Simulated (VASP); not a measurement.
# C in VASP: single point with r2SCAN+rVV10

Aim: the single point of C with r2SCAN+rVV10.

All numbers are computed with VASP 6.6.1; they aren't measurements. Logs are shortened: lines on timing, memory, paths and dates and some standing lists are left out, and cuts for length are marked.

### Step 1. The cell of the first run

The cell holds a sheet with vacuum, 2 atoms: a = 2.455 Å, b = 2.455 Å, c = 23.800 Å, α = 90.00°, β = 90.00°, γ = 120.00°.

### Step 2. Single point, r2SCAN+rVV10

POSCAR

```
C
1.0
    2.4551590282      0.0000000000      0.0000000000
   -1.2275795141      2.1262300887      0.0000000000
    0.0000000000      0.0000000000     23.8000000000
C
2
Direct
    0.3333333333      0.6666666667      0.2941176471
    0.6666666667      0.3333333333      0.2941176471
```

INCAR.step1

```
SYSTEM = C
PREC = Accurate ; ENCUT = 580
ISMEAR = 0 ; SIGMA = 0.03
LREAL = .FALSE. ; LASPH = .TRUE.
NELM = 120 ; LDIPOL = .TRUE.
IDIPOL = 3 ; DIPOL = 0.5 0.5 0.294
NBANDS = 11 ; GGA = PE
ALGO = Normal ; EDIFF = 1E-5
LWAVE = .TRUE. ; LCHARG = .FALSE.
GGA_COMPAT = .FALSE. ; NELMDL = -8
```

INCAR.step2

```
SYSTEM = C
PREC = Accurate ; ENCUT = 580
EDIFF = 1E-6 ; ISMEAR = 0
SIGMA = 0.03 ; LREAL = .FALSE.
LASPH = .TRUE. ; NELM = 120
ALGO = Normal ; ISIF = 2
LWAVE = .FALSE. ; LCHARG = .FALSE.
LDIPOL = .TRUE. ; IDIPOL = 3
DIPOL = 0.5 0.5 0.294 ; METAGGA = R2SCAN
LMIXTAU = .TRUE. ; LUSE_VDW = .TRUE.
IVDW_NL = 2 ; BPARAM = 11.95
CPARAM = 0.0093 ; NBANDS = 11
ISTART = 1 ; GGA_COMPAT = .FALSE.
```

KPOINTS

```
regular mesh
0
G
  18 18 1
  0 0 0
```

Potentials or basis: VASP PAW PBE potentials, release 64 (C).

Run with:

```bash
$ cat potpaw_PBE.64/C/POTCAR > POTCAR
$ cp INCAR.step1 INCAR
$ mpirun -np 1 vasp_std > vasp.out
$ cp INCAR.step2 INCAR
$ mpirun -np 1 vasp_std > vasp.out
```

OUTCAR:

```text
SYSTEM = C
   PREC = Accurate
   ENCUT = 580
   EDIFF = 1E-6
   ISMEAR = 0
   LREAL = .FALSE.
   LASPH = .TRUE.
   NELM = 120
   ISIF = 2
   METAGGA = R2SCAN
   IVDW_NL = 2
   BPARAM = 11.95
   ISTART = 1

 ion  position               nearest neighbor table
   1  0.333  0.667  0.294-   2 1.42   2 1.42   2 1.42
   2  0.667  0.333  0.294-   1 1.42   1 1.42   1 1.42

  LATTYP: Found a hexagonal cell.
 ALAT       =     2.4551590282
 C/A-ratio  =     9.6938730757

  Lattice vectors:

 A1 = (   2.4551590282,   0.0000000000,   0.0000000000)
 A2 = (  -1.2275795141,   2.1262300887,   0.0000000000)
 A3 = (   0.0000000000,   0.0000000000,  23.8000000000)

Analysis of symmetry for initial positions (statically):
=====================================================================
 Subroutine PRICEL returns:
 Original cell was already a primitive cell.

 Routine SETGRP: Setting up the symmetry group for a
 hexagonal supercell.

 Subroutine GETGRP returns: Found 24 space group operations
 (whereof 12 operations were pure point group operations)
 out of a pool of 24 trial point group operations.

The static configuration has the point symmetry C_6v.
 The point group associated with its full space group is D_6h.

Analysis of symmetry for dynamics (positions and initial velocities):
=====================================================================
 Subroutine PRICEL returns:
 Original cell was already a primitive cell.

 Routine SETGRP: Setting up the symmetry group for a
 hexagonal supercell.

 Subroutine GETGRP returns: Found 24 space group operations
 (whereof 12 operations were pure point group operations)
 out of a pool of 24 trial point group operations.

The dynamic configuration has the point symmetry C_6v.
 The point group associated with its full space group is D_6h.

 Subroutine INISYM returns: Found 24 space group operations
 (whereof 12 operations are pure point group operations),
 and found     1 'primitive' translations

----------------------------------------------------------------------------------------

                                     Primitive cell

  volume of cell :     124.2415

  direct lattice vectors                    reciprocal lattice vectors
     2.455159028  0.000000000  0.000000000     0.407305591  0.235157993  0.000000000
    -1.227579514  2.126230089  0.000000000     0.000000000  0.470315986  0.000000000
     0.000000000  0.000000000 23.800000000     0.000000000  0.000000000  0.042016807

  length of vectors
     2.455159028  2.455159028 23.800000000     0.470315986  0.470315986  0.042016807

  position of ions in fractional coordinates (direct lattice)
     0.333333333  0.666666667  0.294117647
     0.666666667  0.333333333  0.294117647

  ion indices of the primitive-cell ions
   primitive index   ion index
                 1           1
                 2           2

----------------------------------------------------------------------------------------

 KPOINTS: regular mesh

Automatic generation of k-mesh.
 Grid dimensions read from file:
 generate k-points for:   18   18    1

 Generating k-lattice:

  Cartesian coordinates                     Fractional coordinates (reciprocal lattice)
     0.022628088  0.013064333  0.000000000     0.055555556  0.000000000  0.000000000
     0.000000000  0.026128666  0.000000000     0.000000000  0.055555556  0.000000000
     0.000000000  0.000000000  0.042016807     0.000000000  0.000000000  1.000000000

  Length of vectors
     0.026128666  0.026128666  0.042016807

  Shift w.r.t. Gamma in fractional coordinates (k-lattice)
     0.000000000  0.000000000  0.000000000

 Subroutine IBZKPT returns following result:
 ===========================================

 Found     37 irreducible k-points:

 Following reciprocal coordinates:
            Coordinates               Weight
  0.000000  0.000000  0.000000      1.000000
  0.055556  0.000000  0.000000      6.000000
  0.111111  0.000000  0.000000      6.000000
  0.166667  0.000000  0.000000      6.000000
  0.222222  0.000000  0.000000      6.000000
  0.277778  0.000000  0.000000      6.000000
[... 16 lines left out ...]
  0.333333  0.111111  0.000000     12.000000
  0.388889  0.111111  0.000000     12.000000
 [... further k-points ...]
   k-points           NKPTS =     37   k-points in BZ     NKDIM =     37   number of bands    NBANDS=     11
   number of dos      NEDOS =    301   number of ions     NIONS =      2
   total plane-waves  NPLWV =  76800
   dimension x,y,z NGX =    20 NGY =   20 NGZ =  192
   dimension x,y,z NGXF=    40 NGYF=   40 NGZF=  384
   ions per type =               2
   NGX,Y,Z   is equivalent  to a cutoff of  13.54, 13.54, 13.41 a.u.
   NGXF,Y,Z  is equivalent  to a cutoff of  27.09, 27.09, 26.82 a.u.
 SYSTEM =  C
   PREC   = accura    normal or accurate (medium, high low for compatibility)
   ISTART =      1    job   : 0-new  1-cont  2-samecut
   ICHARG =      0    charge: 1-file 2-atom 10-const
   ISPIN  =      1    spin polarized calculation?
   LNONCOLLINEAR =      F non collinear calculations
   LSORBIT =      F    spin-orbit coupling
   LASPH  =      T    aspherical Exc in radial PAW
   ENCUT  =  580.0 eV  42.63 Ry    6.53 a.u.   4.82  4.82 46.74*2*pi/ulx,y,z
   NELM   =    120;   NELMIN=  2; NELMDL=  0     # of ELM steps
   EDIFF  = 0.1E-05   stopping-criterion for ELM
   LREAL  =      F    real-space projection
   EDIFFG = 0.1E-04   stopping-criterion for IOM
   NSW    =      0    number of steps for IOM
   IBRION =     -1    ionic relax: 0-MD 1-quasi-New 2-CG
   NFREE  =      0    steps in history (QN), initial steepest desc. (CG)
   ISIF   =      2    stress and relaxation
   ISYM   =      2    0-nonsym 1-usesym 2-fastsym
   POTIM  = 0.5000    time-step for ionic-motion
   TEBEG  =    0.0;   TEEND  =   0.0 temperature during run
   PSTRESS=    0.0 pullay stress
   NELECT =       8.0000    total number of electrons
   NUPDOWN=      -1.0000    fix difference up-down
   EMIN   =  10.00;   EMAX   =-10.00  energy-range for DOS
   EFERMI =   0.00;   METHOD = LEGACY
   ISMEAR =     0;   SIGMA  =   0.03  broadening in eV -4-tet -1-fermi 0-gaus
   EFERMI_NEDOS =   21; number of points for ismear=-14 and -15
   IALGO  =     38    algorithm
   IMIX   =      4    mixing-type and parameters
     AMIX     =   0.40;   BMIX     =  1.00
     AMIX_MAG =   1.60;   BMIX_MAG =  1.00
  volume/ion in A,a.u.               =      62.12       419.21
  Fermi-wavevector in a.u.,A,eV,Ry     =   0.656169  1.239980  5.858098  0.430558
  Thomas-Fermi vector in A             =   1.727276
   LORBIT       =      0    0 simple, 1 ext, 2 COOP (PROOUT), +10 PAW based schemes
   METAGGA = R2SCAN    functional components
   LHFCALC =     F    Hartree Fock is set to
   AEXX    =    0.0000 exact exchange contribution
   IVDW_NL    =     2    kernel type
   BPARAM     =11.9500
   IVDW    =     0    specifies the selected vdW correction
   LEPSILON=     F    determine dielectric tensor
   LRPA    =     F    only Hartree local field effects (RPA)
 non-spin polarized calculation
 Gauss-broadening in eV      SIGMA  =   0.03
  energy-cutoff  :      580.00
  volume of cell :      124.24
 maximum number of plane-waves:      3981
 NGX is ok and might be reduce to    20

 dipolmoment           0.000000      0.000000      0.000005 electrons x Angstroem

 number of electron       7.9999999 magnetization

 dipolmoment           0.000000      0.000000     -0.000006 electrons x Angstroem

 Free energy of the ion-electron system (eV)
  ---------------------------------------------------
  ext. energy  EPLUGINS =         0.00000000
  ---------------------------------------------------
  free energy    TOTEN  =       -19.59809119 eV

  energy without entropy =      -19.59788224  energy(sigma->0) =      -19.59798672

 E-fermi :  -2.9933     XC(G=0):  -1.8231

 val. band max:       -2.9932960795   @ k =   0.3333   0.3333   0.0000
 cond. band min:      -2.9932955220   @ k =   0.3333   0.3333   0.0000
 fundamental gap:      0.0000005575
 Fermi energy:        -2.9932958009

 k-point     1 :       0.0000    0.0000    0.0000
  band No.  band energies     occupation
      1     -23.8714      2.00000
      2     -11.1531      2.00000
      3      -6.2260      2.00000
      4      -6.2260      2.00000
      5       0.5719      0.00000
      6       1.3140      0.00000
      7       1.4067      0.00000
      8       2.0909      0.00000
      9       2.3807      0.00000
     10       3.5558      0.00000
     11       3.9834      0.00000

 k-point     2 :       0.0556    0.0000    0.0000
  band No.  band energies     occupation
      1     -23.7937      2.00000
      2     -11.0602      2.00000
      3      -6.5488      2.00000
      4      -6.3946      2.00000
      5       0.6729      0.00000
      6       1.4159      0.00000
      7       1.5093      0.00000
      8       2.1929      0.00000
      9       2.4827      0.00000
     10       3.6574      0.00000
     11       4.0844      0.00000

 k-point     3 :       0.1111    0.0000    0.0000
  band No.  band energies     occupation
      1     -23.5611      2.00000
      2     -10.7826      2.00000
      3      -7.4330      2.00000
      4      -6.8417      2.00000
      5       0.9760      0.00000
      6       1.7213      0.00000
      7       1.8171      0.00000
      8       2.4988      0.00000
      9       2.7889      0.00000
     10       3.9620      0.00000
     11       4.3874      0.00000

 k-point     4 :       0.1667    0.0000    0.0000
  band No.  band energies     occupation
      1     -23.1746      2.00000
      2     -10.3236      2.00000
      3      -8.6982      2.00000
      4      -7.4420      2.00000
      5       1.4812      0.00000
      6       2.2298      0.00000
      7       2.3299      0.00000
      8       3.0080      0.00000
      9       3.2993      0.00000
     10       4.4685      0.00000
     11       4.8897      0.00000

 k-point     5 :       0.2222    0.0000    0.0000
  band No.  band energies     occupation
      1     -22.6363      2.00000
      2     -10.1742      2.00000
      3      -9.6896      2.00000
      4      -8.0786      2.00000
      5       2.1878      0.00000
      6       2.9389      0.00000
      7       3.0480      0.00000
      8       3.7181      0.00000
      9       4.0129      0.00000
     10       5.1616      0.00000
     11       5.4907      0.00000
[... 211 lines left out ...]
 k-point    21 :       0.2222    0.1111    0.0000
  band No.  band energies     occupation
      1     -21.7230      2.00000
      2     -11.7396      2.00000
      3      -9.5433      2.00000
      4      -8.6273      2.00000
      5       3.3998      0.00000
      6       3.6778      0.00000
      7       4.1750      0.00000
      8       4.2790      0.00000
      9       4.9440      0.00000
     10       5.2384      0.00000
     11       6.3888      0.00000

 k-point    22 :       0.2778    0.1111    0.0000
  band No.  band energies     occupation
      1     -20.8976      2.00000
      2     -13.2184      2.00000
      3     -10.0880      2.00000
      4      -7.6959      2.00000
      5       2.1137      0.00000
      6       4.5045      0.00000
      7       5.2732      0.00000
      8       5.4068      0.00000
      9       6.0569      0.00000
     10       6.3199      0.00000
     11       6.4918      0.00000

 k-point    23 :       0.3333    0.1111    0.0000
  band No.  band energies     occupation
      1     -19.9428      2.00000
      2     -14.6819      2.00000
      3     -10.4829      2.00000
      4      -6.6776      2.00000
      5       0.5882      0.00000
      6       5.7863      0.00000
      7       6.2886      0.00000
      8       6.5749      0.00000
      9       6.7426      0.00000
     10       7.3669      0.00000
     11       7.6944      0.00000

 k-point    24 :       0.3889    0.1111    0.0000
  band No.  band energies     occupation
      1     -18.8966      2.00000
      2     -16.0481      2.00000
      3     -10.7224      2.00000
      4      -5.7179      2.00000
      5      -0.6950      0.00000
      6       6.1352      0.00000
      7       7.3157      0.00000
      8       8.0493      0.00000
      9       8.2790      0.00000
     10       8.8590      0.00000
     11       9.2169      0.00000

 [... further k-points ...]

------------------------ aborting loop because EDIFF is reached ----------------------------------------

 vacuum level on the upper side and lower side of the slab       (xc-potential included)        -0.057        -0.078

  FORCE on cell =-STRESS in cart. coord.  units (eV):
  Direction    XX          YY          ZZ          XY          YZ          ZX
  --------------------------------------------------------------------------------------
  -------------------------------------------------------------------------------------
  Total        0.0839624      0.0839624     -0.0385012      0.0000000      0.0000000      0.0000000
  in kB        1.0827512      1.0827512     -0.4964991      0.0000000      0.0000000      0.0000000
  external PRESSURE =       0.5563344 kB  Pullay stress =       0.0000000 kB

 VOLUME and BASIS-vectors are now :
 -----------------------------------------------------------------------------
  energy-cutoff  :      580.00
  volume of cell :      124.24
      direct lattice vectors                 reciprocal lattice vectors
     2.455159028  0.000000000  0.000000000     0.407305591  0.235157993  0.000000000
    -1.227579514  2.126230089  0.000000000     0.000000000  0.470315986  0.000000000
     0.000000000  0.000000000 23.800000000     0.000000000  0.000000000  0.042016807

 POSITION                                       TOTAL-FORCE (eV/Angst)
 -----------------------------------------------------------------------------------
     -0.00000      1.41749      7.00000         0.000000      0.000000      0.000000
      1.22758      0.70874      7.00000        -0.000000      0.000000      0.000000
 -----------------------------------------------------------------------------------
    total drift:                                0.000000      0.000000     -0.000079

  FREE ENERGIE OF THE ION-ELECTRON SYSTEM (eV)
  ---------------------------------------------------
  free  energy   TOTEN  =       -19.5980911948 eV

  energy  without entropy=      -19.5978822357  energy(sigma->0) =      -19.59798672

 vacuum level on the upper side and lower side of the slab         1.243         1.277
```

Run time: 8.5 min. Hardware: 1 thread of Intel Xeon (Emerald Rapids), shared host; peak memory 0.57 GiB.

Results:

* Free energy: -19.5981 eV
* Band gap on the k mesh: zero (filled and empty bands touch)

Caveat: the PAW data sets were made with another functional, which shifts forces and pressure a little.
